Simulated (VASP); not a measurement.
MgS:

```xyz
2
Lattice="0.0000 2.5699 2.5699 2.5699 0.0000 2.5699 2.5699 2.5699 0.0000" Properties=species:S:1:pos:R:3 pbc="T T T"
Mg    0.0000    0.0000    0.0000
S     2.5699    2.5699    2.5699
```

Base run:

```yaml
Program: VASP 6.6.1
Functional: revPBE
Potentials_or_basis: VASP PAW PBE potentials, release 64 (Mg, S)
Cutoff: 600 eV
k_mesh: 8 × 8 × 8
Occupations: methfessel-paxton, width 0.02 eV
Spin: no spin polarisation
```

Its results: band gap on the k mesh 2.97 eV (least direct gap 4.13 eV); pressure 5.8 GPa.

Problem. The run is repeated on the same cell with these changes: functional from revPBE to PBE; occupations from methfessel-paxton, width 0.02 eV to gaussian, width 0.02 eV. What comes out?

Solution. Band gap on the k mesh 2.85 eV (least direct gap 4.01 eV); pressure 4.0 GPa.

Caveats: the cell stands under pressure; the PAW data sets were made with another functional, which shifts forces and pressure a little (at least some runs).

A k mesh can miss the band edges.

Wall-clock times with 2 atoms in the input: revPBE single point, 28 s; PBE single point, 33 s. They ran on one MPI rank of AMD EPYC 7571. Launch command: `mpirun -np 1 vasp_std > vasp.out`. The times give a sense of scale, and aren't a controlled comparison. The hosts were shared, so the times are rough.
